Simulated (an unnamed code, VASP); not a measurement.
# K3TeH: VASP beside the unnamed code

```
K Te H
1.0
     6.49878    0.00000    0.00000
     0.00000    6.49878    0.00000
     0.00000    0.00000    5.39048
K Te H
3 1 1
Direct
  0.00000 0.50000 0.50000
  0.50000 0.00000 0.50000
  0.00000 0.00000 0.00000
  0.50000 0.50000 0.50000
  0.00000 0.00000 0.50000
```

Alike in both runs: functional PBE; k mesh 4 × 4 × 4; occupations gaussian, width 0.1 eV; no spin polarisation.

The unnamed code relaxed the structure, and its values are those at the end. VASP's run is a single point on that final structure, the one shown.

```csv
,VASP,unnamed code
version,VASP 6.6.1,unnamed code
potentials or method,"VASP PAW PBE potentials, release 64 (K_sv, Te, H)","scalar-relativistic, plane waves, PAW"
plane-wave cutoff (eV),520,420
valence electrons in the cell,34,44
```

```tsv
	VASP	unnamed code	unnamed code less VASP
gap on the k mesh at the Fermi level (eV)	0.99	0.99	+0.001
least direct gap on the mesh (eV)	0.99	0.99	+0.001
pressure (GPa)	0.2	0.2	-0.01
```

VASP's potentials hold 34 valence electrons a cell and the unnamed code's 44, so a difference there can come from the potentials and not from the codes.

Spin-orbit coupling is off throughout.

Time and hardware:

- unnamed code: 66 s of wall time on 1 thread of an Arm Neoverse V1, started by `dft run input.yaml --threads 1 --pin off --max-ram 2560MiB --backend cpu --events-out ev --progress --plain --runs-dir out`.

Each time is that of a single run on a shared host, so it is rough. The unnamed code's time covers its whole relaxation, of 10 steps. The unnamed code was a development build.
